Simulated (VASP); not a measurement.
# GaAs (I-4m2) in VASP: further runs, part 2 of 3

VASP 6.6.1. The steps go on from the part before.

**3. Electric field gradients, PBE**

INCAR reads:

```
PREC = Accurate
ENCUT = 400
EDIFF = 1E-8
ISMEAR = 0
SIGMA = 0.01
LREAL = F
LASPH = T
NELM = 120
ALGO = Normal
ISIF = 2
LWAVE = F
LCHARG = F
GGA = PE
LEFG = T
NBANDS = 16
GGA_COMPAT = F
```

KPOINTS reads:

```
Automatic mesh
0
Gamma
  8 8 8
```

POSCAR reads:

```
GaAs
1.0
    0.0000000000      2.8194337500      2.8406325000
    2.8194337500      0.0000000000      2.8406325000
    2.8194337500      2.8194337500      0.0000000000
Ga As
1 1
Direct
    0.0000000000      0.0000000000      0.0000000000
    0.2500000000      0.2500000000      0.2500000000
```

Potentials or basis: VASP PAW PBE potentials, release 64 (Ga_d, As).

Command:

```console
$ cat potpaw_PBE.64/Ga_d/POTCAR potpaw_PBE.64/As/POTCAR > POTCAR
$ mpirun -np 1 vasp_std > vasp.out
```

OUTCAR:

```text
PREC = Accurate
   ENCUT = 400
   EDIFF = 1E-8
   ISMEAR = 0
   LREAL = F
   LASPH = T
   NELM = 120
   ISIF = 2
   GGA = PE

 ion  position               nearest neighbor table
   1  0.000  0.000  0.000-   2 2.45   2 2.45   2 2.45   2 2.45
   2  0.250  0.250  0.250-   1 2.45   1 2.45   1 2.45   1 2.45

  LATTYP: Found a body centered tetragonal cell.
 ALAT       =     3.9872814475
 C/A-ratio  =     1.4248467471

  Lattice vectors:

 A1 = (  -2.8194337500,   0.0000000000,   2.8406325000)
 A2 = (   2.8194337500,   0.0000000000,   2.8406325000)
 A3 = (   0.0000000000,   2.8194337500,  -2.8406325000)

Analysis of symmetry for initial positions (statically):
=====================================================================
 Subroutine PRICEL returns:
 Original cell was already a primitive cell.

 Routine SETGRP: Setting up the symmetry group for a
 body centered tetragonal supercell.

 Subroutine GETGRP returns: Found  8 space group operations
 (whereof  8 operations were pure point group operations)
 out of a pool of 16 trial point group operations.

The static configuration has the point symmetry D_2d.

Analysis of symmetry for dynamics (positions and initial velocities):
=====================================================================
 Subroutine PRICEL returns:
 Original cell was already a primitive cell.

 Routine SETGRP: Setting up the symmetry group for a
 body centered tetragonal supercell.

 Subroutine GETGRP returns: Found  8 space group operations
 (whereof  8 operations were pure point group operations)
 out of a pool of 16 trial point group operations.

The dynamic configuration has the point symmetry D_2d.

 Subroutine INISYM returns: Found  8 space group operations
 (whereof  8 operations are pure point group operations),
 and found     1 'primitive' translations

----------------------------------------------------------------------------------------

                                     Primitive cell

  volume of cell :      45.1615

  direct lattice vectors                    reciprocal lattice vectors
     0.000000000  2.819433750  2.840632500    -0.177340574  0.177340574  0.176017137
     2.819433750  0.000000000  2.840632500     0.177340574 -0.177340574  0.176017137
     2.819433750  2.819433750  0.000000000     0.177340574  0.177340574 -0.176017137

  length of vectors
     4.002299298  4.002299298  3.987281447     0.306400703  0.306400703  0.306400703

  position of ions in fractional coordinates (direct lattice)
     0.000000000  0.000000000  0.000000000
     0.250000000  0.250000000  0.250000000

  ion indices of the primitive-cell ions
   primitive index   ion index
                 1           1
                 2           2

----------------------------------------------------------------------------------------

 KPOINTS: Automatic mesh

Automatic generation of k-mesh.
 Grid dimensions read from file:
 generate k-points for:    8    8    8

 Generating k-lattice:

[... 69 lines left out ...]
   POTIM  = 0.5000    time-step for ionic-motion
   TEBEG  =    0.0;   TEEND  =   0.0 temperature during run
   PSTRESS=    0.0 pullay stress
   NELECT =      18.0000    total number of electrons
   NUPDOWN=      -1.0000    fix difference up-down
   EMIN   =  10.00;   EMAX   =-10.00  energy-range for DOS
   EFERMI =   0.00;   METHOD = LEGACY
   ISMEAR =     0;   SIGMA  =   0.01  broadening in eV -4-tet -1-fermi 0-gaus
   EFERMI_NEDOS =   21; number of points for ismear=-14 and -15
   IALGO  =     38    algorithm
   IMIX   =      4    mixing-type and parameters
     AMIX     =   0.40;   BMIX     =  1.00
     AMIX_MAG =   1.60;   BMIX_MAG =  1.00
  volume/ion in A,a.u.               =      22.58       152.38
  Fermi-wavevector in a.u.,A,eV,Ry     =   1.204785  2.276713 19.748935  1.451506
  Thomas-Fermi vector in A             =   2.340500
   LORBIT       =      0    0 simple, 1 ext, 2 COOP (PROOUT), +10 PAW based schemes
   GGA     = PE    functional components
   LHFCALC =     F    Hartree Fock is set to
   AEXX    =    0.0000 exact exchange contribution
   IVDW    =     0    specifies the selected vdW correction
   LEPSILON=     F    determine dielectric tensor
   LRPA    =     F    only Hartree local field effects (RPA)
 non-spin polarized calculation
 Gauss-broadening in eV      SIGMA  =   0.01
  energy-cutoff  :      400.00
  volume of cell :       45.16
 maximum number of plane-waves:       869
 NGX is ok and might be reduce to    28

 number of electron      17.9999985 magnetization

 Free energy of the ion-electron system (eV)
  ---------------------------------------------------
  ext. energy  EPLUGINS =         0.00000000
  ---------------------------------------------------
  free energy    TOTEN  =        -8.24519931 eV

  energy without entropy =       -8.24519931  energy(sigma->0) =       -8.24519931

 E-fermi :   4.0589     XC(G=0):  -9.5890

 val. band max:        3.9509593864   @ k =   0.0000   0.0000   0.0000
 cond. band min:       4.4587249275   @ k =   0.0000   0.0000   0.0000
 fundamental gap:      0.5077655411
 Fermi energy:         4.0589366500

 k-point     1 :       0.0000    0.0000    0.0000
  band No.  band energies     occupation
      1     -10.8734      2.00000
      2     -10.8715      2.00000
      3     -10.8715      2.00000
      4     -10.7936      2.00000
      5     -10.7923      2.00000
      6      -8.7920      2.00000
[... 433 lines left out ...]
      3     -10.8503      2.00000
      4     -10.7976      2.00000
      5     -10.7871      2.00000
      6      -7.5006      2.00000
[... 8 lines left out ...]
     15      14.1221      0.00000
     16      14.9466      0.00000

 [... further k-points ...]

------------------------ aborting loop because EDIFF is reached ----------------------------------------

  FORCE on cell =-STRESS in cart. coord.  units (eV):
  Direction    XX          YY          ZZ          XY          YZ          ZX
  --------------------------------------------------------------------------------------
  -------------------------------------------------------------------------------------
  Total        0.9711823      0.9711823      0.8448714      0.0000000      0.0000000     -0.0000000
  in kB       34.4542278     34.4542278     29.9731475      0.0000000      0.0000000     -0.0000000
  external PRESSURE =      32.9605344 kB  Pullay stress =       0.0000000 kB

 VOLUME and BASIS-vectors are now :
 -----------------------------------------------------------------------------
  energy-cutoff  :      400.00
  volume of cell :       45.16
      direct lattice vectors                 reciprocal lattice vectors
     0.000000000  2.819433750  2.840632500    -0.177340574  0.177340574  0.176017137
     2.819433750  0.000000000  2.840632500     0.177340574 -0.177340574  0.176017137
     2.819433750  2.819433750  0.000000000     0.177340574  0.177340574 -0.176017137

 POSITION                                       TOTAL-FORCE (eV/Angst)
 -----------------------------------------------------------------------------------
      0.00000      0.00000      0.00000         0.000000      0.000000     -0.000000
      1.40972      1.40972      1.42032        -0.000000     -0.000000      0.000000
 -----------------------------------------------------------------------------------
    total drift:                                0.000001      0.000001      0.000000

  FREE ENERGIE OF THE ION-ELECTRON SYSTEM (eV)
  ---------------------------------------------------
  free  energy   TOTEN  =        -8.2451993123 eV

  energy  without entropy=       -8.2451993123  energy(sigma->0) =       -8.24519931

 Electric field gradients (V/A^2)
---------------------------------------------------------------------
 ion       V_xx      V_yy      V_zz      V_xy      V_xz      V_yz
---------------------------------------------------------------------
   1       0.591     0.591    -1.183     0.004     0.003     0.003
   2      -0.957    -0.957     1.914    -0.000    -0.000    -0.000
---------------------------------------------------------------------

 Electric field gradients after diagonalization (V/A^2)
 (convention: |V_zz| > |V_xx| > |V_yy|)
----------------------------------------------------------------------
 ion       V_xx      V_yy      V_zz     asymmetry (V_yy - V_xx)/ V_zz
----------------------------------------------------------------------
   1       0.595     0.588    -1.183       0.006
   2      -0.957    -0.957     1.914       0.000
----------------------------------------------------------------------

           NMR quadrupolar parameters

 Cq : quadrupolar parameter    Cq=e*Q*V_zz/h
 eta: asymmetry parameters     (V_yy - V_xx)/ V_zz
 Q  : nuclear electric quadrupole moment in mb (millibarn)
----------------------------------------------------------------------
 ion       Cq(MHz)       eta       Q (mb)
----------------------------------------------------------------------
   1      -0.003       0.006       1.000
   2       0.005       0.000       1.000
----------------------------------------------------------------------
```

OSZICAR:

```text
N       E                     dE             d eps       ncg     rms          rms(c)
DAV:   1     0.749987501334E+02    0.74999E+02   -0.79240E+03  1936   0.133E+03
DAV:   2    -0.270467855756E+01   -0.77703E+02   -0.74344E+02  2136   0.272E+02
DAV:   3    -0.832387359946E+01   -0.56192E+01   -0.56053E+01  2320   0.601E+01
DAV:   4    -0.840434229723E+01   -0.80469E-01   -0.80459E-01  2344   0.816E+00
DAV:   5    -0.840550468919E+01   -0.11624E-02   -0.11624E-02  2352   0.868E-01    0.291E+00
DAV:   6    -0.826358115131E+01    0.14192E+00   -0.21150E-01  2880   0.786E+00    0.176E+00
DAV:   7    -0.824383939038E+01    0.19742E-01   -0.63853E-02  2352   0.180E+00    0.563E-01
DAV:   8    -0.824468525597E+01   -0.84587E-03   -0.10346E-02  2264   0.114E+00    0.110E-01
DAV:   9    -0.824508172393E+01   -0.39647E-03   -0.94952E-04  2376   0.359E-01    0.508E-02
DAV:  10    -0.824514795378E+01   -0.66230E-04   -0.72054E-05  2544   0.869E-02    0.277E-02
DAV:  11    -0.824519868349E+01   -0.50730E-04   -0.70832E-05  2120   0.623E-02    0.310E-03
DAV:  12    -0.824519897201E+01   -0.28851E-06   -0.11771E-06  2440   0.146E-02    0.143E-03
DAV:  13    -0.824519928146E+01   -0.30945E-06   -0.52624E-07  2304   0.491E-03    0.679E-04
DAV:  14    -0.824519926934E+01    0.12121E-07   -0.85758E-09  1952   0.945E-04    0.525E-04
DAV:  15    -0.824519930520E+01   -0.35865E-07   -0.27859E-09  1824   0.479E-04    0.345E-05
DAV:  16    -0.824519931230E+01   -0.70927E-08   -0.57255E-10  1224   0.313E-04
   1 F= -.82451993E+01 E0= -.82451993E+01  d E =-.510846E-55
```

stdout:

```text
POSCAR found type information on POSCAR GaAs
 POSCAR found :  2 types and       2 ions
 scaLAPACK will be used
 LDA part: xc-table for (Slater+PW92), standard interpolation
 POSCAR, INCAR and KPOINTS ok, starting setup
 FFT: planning ... GRIDC
 FFT: planning ... GRID_SOFT
 FFT: planning ... GRID
 WAVECAR not read
 entering main loop
ion   1

ion   2
```

Run time: 32 s. Hardware: 1 thread of Intel Xeon 8481C, shared host; peak memory 0.17 GiB.

What came out:

| Item | Value |
| --- | --- |
| Free energy | -8.2452 eV |
| Pressure | 3.3 GPa |
| Band gap on the k mesh | 0.51 eV |
| Largest electric field gradient by atom | Ga -1.2; As +1.9 V/Å² |

Stress tensor (GPa, compression positive):
```
3.45 0.00 0.00
0.00 3.45 0.00
0.00 0.00 3.00
```

Electric field gradients, principal values (V/Å²):
```csv
atom,least,middle,greatest (by size)
1 Ga,0.588,0.595,-1.183
2 As,-0.957,-0.957,1.914
```

Caveat: the cell stands under pressure; semilocal functionals underestimate gaps, and a narrow one can read as zero; without QUAD_EFG the Cq values of the log hold for a quadrupole moment of 1 mb, not for the nuclei.

(Part 2 of 3 ends here.)
